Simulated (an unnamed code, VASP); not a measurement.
**One calculation of Cu, two programs**

```xyz
27
Lattice="0.0000 5.4446 5.4446 5.4446 0.0000 5.4446 5.4446 5.4446 0.0000" Properties=species:S:1:pos:R:3 pbc="T T T"
Cu    0.0000    0.0000    0.0000
Cu    1.8149    1.8149    0.0000
Cu    3.6297    3.6297    0.0000
Cu    1.8149    0.0000    1.8149
Cu    3.6297    1.8149    1.8149
Cu    5.4446    3.6297    1.8149
Cu    3.6297    0.0000    3.6297
Cu    5.4446    1.8149    3.6297
Cu    7.2594    3.6297    3.6297
Cu    0.0000    1.8149    1.8149
Cu    1.8149    3.6297    1.8149
Cu    3.6297    5.4446    1.8149
Cu    1.8149    1.8149    3.6297
Cu    3.6297    3.6297    3.6297
Cu    5.4446    5.4446    3.6297
Cu    3.6297    1.8149    5.4446
Cu    5.4446    3.6297    5.4446
Cu    7.2594    5.4446    5.4446
Cu    0.0000    3.6297    3.6297
Cu    1.8149    5.4446    3.6297
Cu    3.6297    7.2594    3.6297
Cu    1.8149    3.6297    5.4446
Cu    3.6297    5.4446    5.4446
Cu    5.4446    7.2594    5.4446
Cu    3.6297    3.6297    7.2594
Cu    5.4446    5.4446    7.2594
Cu    7.2594    7.2594    7.2594
```

Alike in both runs: task single point; functional PBE; k mesh 4 × 4 × 4; occupations methfessel-paxton of order 1, width 0.1 eV; no spin polarisation.

|  | VASP | unnamed code |
| --- | --- | --- |
| version | VASP 6.6.1 | unnamed code |
| potentials or method | VASP PAW PBE potentials, release 64 (Cu) | scalar-relativistic, plane waves, PAW |
| plane-wave cutoff (eV) | 520 | 420 |
| valence electrons in the cell | 297 | 513 |

The unnamed code gave:

| Property | Result |
| --- | --- |
| gap on the k mesh at the Fermi level (eV) | none |
| pressure (GPa) | -0.1 |

Question: What did VASP give for the same quantities?

Answer: gap on the k mesh at the Fermi level (eV): none; pressure (GPa): 0.4.

A gap of «none» marks a metal or a gap that the smearing closes. VASP's potentials hold 297 valence electrons a cell and the unnamed code's 513, so a difference there can come from the potentials and not from the codes.

Time and hardware:

|  | VASP | unnamed code |
| --- | --- | --- |
| wall time | not given | 9.3 s |
| run on | 1 core | 8 threads |
| processor | Intel Xeon 6975P-C (Granite Rapids) | AMD EPYC 7R43 (Zen 3) |
| launch command | `mpirun -np 1 vasp_std > vasp.out` | `dft run input.yaml --threads 8 --pin off --max-ram 24576MiB --backend cpu --events-out ev --progress --plain --runs-dir out` |

Each time is that of a single run on a shared host, so it is rough. A run may also have computed things that aren't shown. The unnamed code was a development build. These times show the scale of the cost.
